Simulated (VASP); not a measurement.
# BO2 (P4_2/mnm) in VASP: single point with PBE

Aim: the single point of BO2 with PBE.

Program: VASP 6.6.1. These are calculated values, not measurements. Logs are shortened: lines on timing, memory, paths and dates and some standing lists are left out, and cuts for length are marked.

### Step 1. The cell of the first run

It takes space group P4_2/mnm (No. 136, tetragonal). The conventional cell has a = 4.318 Å, b = 4.318 Å, c = 2.506 Å, α = 90.00°, β = 90.00°, γ = 90.00°. B (site symmetry mmm) has 6 O at 1.74 to 1.84 Å within 2.3 Å. O (site symmetry m2m) has 3 B at 1.74 to 1.84 Å within 2.3 Å.

### Step 2. Single point, PBE

POSCAR

```
BO2
1.0
    4.3180320000      0.0000000000      0.0000000000
    0.0000000000      4.3180320000      0.0000000000
    0.0000000000      0.0000000000      2.5063880000
B O
2 4
Direct
    0.0000000000      0.0000000000      0.0000000000
    0.5000000000      0.5000000000      0.5000000000
    0.3018000000      0.3018000000      0.0000000000
    0.1982000000      0.8018000000      0.5000000000
    0.6982000000      0.6982000000      0.0000000000
    0.8018000000      0.1982000000      0.5000000000
```

INCAR.step1

```
SYSTEM = BO2
PREC = Accurate
ENCUT = 520
EDIFF = 1E-6
ISMEAR = -1
SIGMA = 0.1345
LREAL = .FALSE.
LASPH = .TRUE.
NELM = 120
ALGO = Normal
ISIF = 2
LWAVE = .FALSE.
LCHARG = .TRUE.
GGA = PE
NBANDS = 24
GGA_COMPAT = .FALSE.
NEDOS = 2001
LORBIT = 11
```

KPOINTS.step1

```
regular mesh
0
G
  8 8 13
  0 0 0
```

INCAR.step2

```
SYSTEM = BO2
PREC = Accurate
ENCUT = 520
EDIFF = 1E-6
ISMEAR = -5
SIGMA = 0.1345
LREAL = .FALSE.
LASPH = .TRUE.
NELM = 120
ALGO = Normal
ISIF = 2
LWAVE = .FALSE.
LCHARG = .FALSE.
GGA = PE
LORBIT = 11
NEDOS = 1001
ICHARG = 11
GGA_COMPAT = .FALSE.
```

KPOINTS.step2

```
regular mesh
0
G
  12 12 20
  0 0 0
```

Potentials or basis: VASP PAW PBE potentials, release 64 (B, O).

Launch:

```
> cat potpaw_PBE.64/B/POTCAR potpaw_PBE.64/O/POTCAR > POTCAR
> cp INCAR.step1 INCAR
> cp KPOINTS.step1 KPOINTS
> mpirun -np 1 vasp_std > vasp.out
> cp INCAR.step2 INCAR
> cp KPOINTS.step2 KPOINTS
> mpirun -np 1 vasp_std > vasp.out
```

OUTCAR:

```text
SYSTEM = BO2
   PREC = Accurate
   ENCUT = 520
   EDIFF = 1E-6
   ISMEAR = -5
   LREAL = .FALSE.
   LASPH = .TRUE.
   NELM = 120
   ISIF = 2
   GGA = PE
   LORBIT = 11
   ICHARG = 11

 ion  position               nearest neighbor table
   1  0.000  0.000  0.000-   4 1.74   6 1.74   4 1.74   6 1.74   5 1.84   3 1.84
   2  0.500  0.500  0.500-   3 1.74   5 1.74   3 1.74   5 1.74   4 1.84   6 1.84
   3  0.302  0.302  0.000-   2 1.74   2 1.74   1 1.84
   4  0.198  0.802  0.500-   1 1.74   1 1.74   2 1.84
   5  0.698  0.698  0.000-   2 1.74   2 1.74   1 1.84
   6  0.802  0.198  0.500-   1 1.74   1 1.74   2 1.84

  LATTYP: Found a simple tetragonal cell.
 ALAT       =     4.3180320000
 C/A-ratio  =     0.5804468332

  Lattice vectors:

 A1 = (   4.3180320000,   0.0000000000,   0.0000000000)
 A2 = (   0.0000000000,   4.3180320000,   0.0000000000)
 A3 = (   0.0000000000,   0.0000000000,   2.5063880000)

Analysis of symmetry for initial positions (statically):
=====================================================================
 Subroutine PRICEL returns:
 Original cell was already a primitive cell.

 Routine SETGRP: Setting up the symmetry group for a
 simple tetragonal supercell.

 Subroutine GETGRP returns: Found 16 space group operations
 (whereof  8 operations were pure point group operations)
 out of a pool of 16 trial point group operations.

The static configuration has the point symmetry D_2h.
 The point group associated with its full space group is D_4h.

Analysis of symmetry for dynamics (positions and initial velocities):
=====================================================================
 Subroutine PRICEL returns:
 Original cell was already a primitive cell.

 Routine SETGRP: Setting up the symmetry group for a
 simple tetragonal supercell.

 Subroutine GETGRP returns: Found 16 space group operations
 (whereof  8 operations were pure point group operations)
 out of a pool of 16 trial point group operations.

The dynamic configuration has the point symmetry D_2h.
 The point group associated with its full space group is D_4h.

 Subroutine INISYM returns: Found 16 space group operations
 (whereof  8 operations are pure point group operations),
 and found     1 'primitive' translations

----------------------------------------------------------------------------------------

                                     Primitive cell

  volume of cell :      46.7326

  direct lattice vectors                    reciprocal lattice vectors
     4.318032000  0.000000000  0.000000000     0.231586982  0.000000000  0.000000000
     0.000000000  4.318032000  0.000000000     0.000000000  0.231586982  0.000000000
     0.000000000  0.000000000  2.506388000     0.000000000  0.000000000  0.398980525

  length of vectors
     4.318032000  4.318032000  2.506388000     0.231586982  0.231586982  0.398980525

  position of ions in fractional coordinates (direct lattice)
     0.000000000  0.000000000  0.000000000
     0.500000000  0.500000000  0.500000000
     0.301800000  0.301800000  0.000000000
     0.198200000  0.801800000  0.500000000
     0.698200000  0.698200000  0.000000000
     0.801800000  0.198200000  0.500000000

  ion indices of the primitive-cell ions
   primitive index   ion index
                 1           1
                 2           2
                 3           3
                 4           4
                 5           5
                 6           6

----------------------------------------------------------------------------------------

 KPOINTS: regular mesh

Automatic generation of k-mesh.
 Grid dimensions read from file:
 generate k-points for:   12   12   20

 Generating k-lattice:

  Cartesian coordinates                     Fractional coordinates (reciprocal lattice)
     0.019298915  0.000000000  0.000000000     0.083333333  0.000000000  0.000000000
     0.000000000  0.019298915  0.000000000     0.000000000  0.083333333  0.000000000
     0.000000000  0.000000000  0.019949026     0.000000000  0.000000000  0.050000000

  Length of vectors
     0.019298915  0.019298915  0.019949026

  Shift w.r.t. Gamma in fractional coordinates (k-lattice)
     0.000000000  0.000000000  0.000000000

 TETIRR: Found   4320 inequivalent tetrahedra from    17280

 Subroutine IBZKPT returns following result:
 ===========================================

 Found    308 irreducible k-points:

 Following reciprocal coordinates:
            Coordinates               Weight
  0.000000  0.000000  0.000000      1.000000
  0.083333  0.000000  0.000000      4.000000
  0.166667  0.000000  0.000000      4.000000
  0.250000  0.000000  0.000000      4.000000
  0.333333  0.000000  0.000000      4.000000
  0.416667  0.000000  0.000000      4.000000
[... 16 lines left out ...]
  0.333333  0.333333  0.000000      4.000000
  0.416667  0.333333  0.000000      8.000000
 [... further k-points ...]
   k-points           NKPTS =    308   k-points in BZ     NKDIM =    308   number of bands    NBANDS=     19
   number of dos      NEDOS =   1001   number of ions     NIONS =      6
   total plane-waves  NPLWV =  20480
   dimension x,y,z NGX =    32 NGY =   32 NGZ =   20
   dimension x,y,z NGXF=    64 NGYF=   64 NGZF=   40
   ions per type =               2   4
   NGX,Y,Z   is equivalent  to a cutoff of  12.32, 12.32, 13.27 a.u.
   NGXF,Y,Z  is equivalent  to a cutoff of  24.64, 24.64, 26.53 a.u.
 SYSTEM =  BO2
   PREC   = accura    normal or accurate (medium, high low for compatibility)
   ISTART =      0    job   : 0-new  1-cont  2-samecut
   ICHARG =     11    charge: 1-file 2-atom 10-const
   ISPIN  =      1    spin polarized calculation?
   LNONCOLLINEAR =      F non collinear calculations
   LSORBIT =      F    spin-orbit coupling
   LASPH  =      T    aspherical Exc in radial PAW
   ENCUT  =  520.0 eV  38.22 Ry    6.18 a.u.   8.03  8.03  4.66*2*pi/ulx,y,z
   NELM   =    120;   NELMIN=  2; NELMDL=  0     # of ELM steps
   EDIFF  = 0.1E-05   stopping-criterion for ELM
   LREAL  =      F    real-space projection
   EDIFFG = 0.1E-04   stopping-criterion for IOM
   NSW    =      0    number of steps for IOM
   IBRION =     -1    ionic relax: 0-MD 1-quasi-New 2-CG
   NFREE  =      0    steps in history (QN), initial steepest desc. (CG)
   ISIF   =      2    stress and relaxation
   ISYM   =      2    0-nonsym 1-usesym 2-fastsym
   POTIM  = 0.5000    time-step for ionic-motion
   TEBEG  =    0.0;   TEEND  =   0.0 temperature during run
   PSTRESS=    0.0 pullay stress
   NELECT =      30.0000    total number of electrons
   NUPDOWN=      -1.0000    fix difference up-down
   EMIN   =  10.00;   EMAX   =-10.00  energy-range for DOS
   EFERMI =   0.00;   METHOD = LEGACY
   ISMEAR =    -5;   SIGMA  =   0.13  broadening in eV -4-tet -1-fermi 0-gaus
   EFERMI_NEDOS =   21; number of points for ismear=-14 and -15
   IALGO  =     38    algorithm
   IMIX   =      4    mixing-type and parameters
     AMIX     =   0.40;   BMIX     =  1.00
     AMIX_MAG =   1.60;   BMIX_MAG =  1.00
  volume/ion in A,a.u.               =       7.79        52.56
  Fermi-wavevector in a.u.,A,eV,Ry     =   1.412240  2.668747 27.135765  1.994422
  Thomas-Fermi vector in A             =   2.534009
   LORBIT       =     11    0 simple, 1 ext, 2 COOP (PROOUT), +10 PAW based schemes
   GGA     = PE    functional components
   LHFCALC =     F    Hartree Fock is set to
   AEXX    =    0.0000 exact exchange contribution
   IVDW    =     0    specifies the selected vdW correction
   LEPSILON=     F    determine dielectric tensor
   LRPA    =     F    only Hartree local field effects (RPA)
 non-spin polarized calculation
 Fermi weights with tetrahedron method with Bloechl corrections
  energy-cutoff  :      520.00
  volume of cell :       46.73
 maximum number of plane-waves:      1276

 number of electron      30.0000012 magnetization

 Free energy of the ion-electron system (eV)
  ---------------------------------------------------
  ext. energy  EPLUGINS =         0.00000000
  ---------------------------------------------------
  free energy    TOTEN  =       -36.64084767 eV

  energy without entropy =      -36.64084767  energy(sigma->0) =      -36.64084767

 E-fermi :   2.5902     XC(G=0): -11.5685

 val. band max:        2.6192304509   @ k =   0.5000   0.2500   0.2500
 cond. band min:       2.5502122664   @ k =   0.5000   0.2500   0.0000
 fundamental gap:     -0.0690181845
 Fermi energy:         2.5901619626

 k-point     1 :       0.0000    0.0000    0.0000
  band No.  band energies     occupation
      1     -17.6535      2.00000
      2     -14.8172      2.00000
      3     -14.8172      2.00000
      4     -14.1050      2.00000
      5      -6.2163      2.00000
      6      -2.5504      2.00000
[... 11 lines left out ...]
     18      10.8428      0.00000
     19      10.8433      0.00000

 k-point     2 :       0.0833    0.0000    0.0000
  band No.  band energies     occupation
      1     -17.6226      2.00000
      2     -14.9334      2.00000
      3     -14.7974      2.00000
      4     -14.0602      2.00000
      5      -6.1781      2.00000
      6      -2.6802      2.00000
[... 11 lines left out ...]
     18      10.8216      0.00000
     19      10.9058      0.00000

 k-point     3 :       0.1667    0.0000    0.0000
  band No.  band energies     occupation
      1     -17.5299      2.00000
      2     -15.2054      2.00000
      3     -14.7393      2.00000
      4     -13.9959      2.00000
      5      -6.0627      2.00000
      6      -3.0150      2.00000
[... 11 lines left out ...]
     18      10.7470      0.00000
     19      11.0848      0.00000

 k-point     4 :       0.2500    0.0000    0.0000
  band No.  band energies     occupation
      1     -17.3777      2.00000
      2     -15.5450      2.00000
      3     -14.6468      2.00000
      4     -13.9794      2.00000
      5      -5.8691      2.00000
      6      -3.4579      2.00000
[... 11 lines left out ...]
     18      10.5940      0.00000
     19      11.3601      0.00000

 k-point     5 :       0.3333    0.0000    0.0000
  band No.  band energies     occupation
      1     -17.1691      2.00000
      2     -15.9076      2.00000
      3     -14.5267      2.00000
      4     -14.0241      2.00000
      5      -5.5993      2.00000
      6      -3.9382      2.00000
[... 11 lines left out ...]
     18      10.3395      0.00000
     19      11.6871      0.00000
[... 334 lines left out ...]
      2     -16.0997      2.00000
      3     -14.7859      2.00000
      4     -14.4247      2.00000
      5      -4.6334      2.00000
      6      -3.7172      2.00000
[... 11 lines left out ...]
     18      10.5136      0.00000
     19      12.2007      0.00000

 k-point    22 :       0.5000    0.2500    0.0000
  band No.  band energies     occupation
      1     -16.3958      2.00000
      2     -16.3958      2.00000
      3     -14.6112      2.00000
      4     -14.6112      2.00000
      5      -4.1843      2.00000
      6      -4.1843      2.00000
[... 11 lines left out ...]
     18      10.1243      0.00000
     19      12.3399      0.00000

 k-point    23 :       0.3333    0.3333    0.0000
  band No.  band energies     occupation
      1     -16.7299      2.00000
      2     -15.8553      2.00000
      3     -15.0194      2.00000
      4     -14.4274      2.00000
      5      -4.6543      2.00000
      6      -3.0378      2.00000
[... 11 lines left out ...]
     18      10.8940      0.00000
     19      11.8818      0.00000

 k-point    24 :       0.4167    0.3333    0.0000
  band No.  band energies     occupation
      1     -16.5046      2.00000
      2     -16.0199      2.00000
      3     -14.9737      2.00000
      4     -14.6278      2.00000
      5      -4.2101      2.00000
      6      -3.2919      2.00000
[... 11 lines left out ...]
     18      10.7711      0.00000
     19      12.0901      0.00000

 [... further k-points ...]
[... 5 lines left out ...]
  --------------------------------------------------------------------------------------
  -------------------------------------------------------------------------------------
  Total      -12.5827264    -12.5827264     -7.5722971      0.0000000      0.0000000      0.0000000
  in kB     -431.3852777   -431.3852777   -259.6080837      0.0000000      0.0000000      0.0000000
  external PRESSURE =    -374.1262130 kB  Pullay stress =       0.0000000 kB

 VOLUME and BASIS-vectors are now :
 -----------------------------------------------------------------------------
  energy-cutoff  :      520.00
  volume of cell :       46.73
      direct lattice vectors                 reciprocal lattice vectors
     4.318032000  0.000000000  0.000000000     0.231586982  0.000000000  0.000000000
     0.000000000  4.318032000  0.000000000     0.000000000  0.231586982  0.000000000
     0.000000000  0.000000000  2.506388000     0.000000000  0.000000000  0.398980525

 POSITION                                       TOTAL-FORCE (eV/Angst)
 -----------------------------------------------------------------------------------
      0.00000      0.00000      0.00000        -0.000000     -0.000000     -0.000000
      2.15902      2.15902      1.25319        -0.000000     -0.000000     -0.000000
      1.30318      1.30318      0.00000         1.617332      1.617332      0.000000
      0.85583      3.46220      1.25319        -1.617332      1.617332      0.000000
      3.01485      3.01485      0.00000        -1.617332     -1.617332     -0.000000
      3.46220      0.85583      1.25319         1.617332     -1.617332     -0.000000
 -----------------------------------------------------------------------------------
    total drift:                                0.000000      0.000000      0.000000

  FREE ENERGIE OF THE ION-ELECTRON SYSTEM (eV)
  ---------------------------------------------------
  free  energy   TOTEN  =       -36.6408476740 eV

  energy  without entropy=      -36.6408476740  energy(sigma->0) =      -36.64084767

 total charge

# of ion       s       p       d       tot
------------------------------------------
    1        0.525   0.856   0.000   1.382
    2        0.525   0.856   0.000   1.382
    3        1.581   3.327   0.000   4.907
    4        1.581   3.327   0.000   4.907
    5        1.581   3.327   0.000   4.907
    6        1.581   3.327   0.000   4.907
--------------------------------------------------
tot          7.373  15.020   0.000  22.393
```

It took 3 min on 1 thread of Intel Xeon 8481C, shared host; peak memory 0.31 GiB.

Results:

| Item | Value |
| --- | --- |
| Valence electrons inside the program's atomic spheres | B 1.38; O 4.91 |

Levels at points of the mesh, in eV from the Fermi level:
```tsv
k point	band 11	band 12	band 13	band 14	band 15	band 16	band 17	band 18	band 19
(0.00, 0.00, 0.00)	-0.48	-0.12	-0.12	0.33	0.33	1.04	5.22	8.25	8.25
(0.50, 0.00, 0.00)	-1.85	-1.85	0.09	0.09	0.26	0.26	6.97	6.97	9.69
(0.50, 0.50, 0.00)	-1.28	-1.28	-0.98	-0.98	-0.19	-0.19	8.28	8.28	9.62
(0.00, 0.00, 0.50)	-2.71	-2.71	-1.30	-1.30	-0.97	-0.97	7.75	7.75	9.93
(0.50, 0.00, 0.50)	-1.72	-1.72	-0.45	-0.45	-0.36	-0.36	7.33	7.34	8.08
(0.50, 0.50, 0.50)	-2.61	-2.61	-0.45	-0.45	-0.28	-0.28	6.23	6.23	9.72
```
